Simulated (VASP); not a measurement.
Crystal: CaO.

```
Ca O
1.0
     0.00000    2.35449    2.35449
     2.35449    0.00000    2.35449
     2.35449    2.35449    0.00000
Ca O
1 1
Cartesian
  0.0000 0.0000 0.0000
  2.3545 2.3545 2.3545
```

Base run:

```yaml
Program: VASP 6.6.1
Functional: r2SCAN
Dispersion: D3(BJ)
Potentials_or_basis: VASP PAW PBE potentials, release 64 (Ca_sv, O_h)
Cutoff: 1480 eV
k_mesh: 10 × 10 × 10
Occupations: fermi-dirac, width 0.05 eV
Spin: no spin polarisation
```

Its results: band gap on the k mesh 4.17 eV (least direct gap 4.52 eV); pressure 6.6 GPa.

Question: The run is repeated on the same cell with these changes: dispersion from D3(BJ) to none. What comes out?

Answer: Band gap on the k mesh 4.17 eV (least direct gap 4.52 eV); pressure 8.4 GPa.

Dispersion adds attraction, which lowers the pressure at fixed volume and, as a term added to the energy, leaves the levels alone.

Caveats: the cell stands under pressure; the PAW data sets were made with another functional, which shifts forces and pressure a little.

A k mesh can miss the band edges.

Wall-clock times with 2 atoms in the input: r2SCAN+D3(BJ) single point, 4.6 min on one MPI rank of Intel Xeon Platinum 8488C (Sapphire Rapids); r2SCAN single point, 6.4 min on one MPI rank of Intel Xeon Platinum 8259CL (Skylake/Cascade Lake). The times give a sense of scale, and aren't a controlled comparison. The hosts were shared with other jobs.
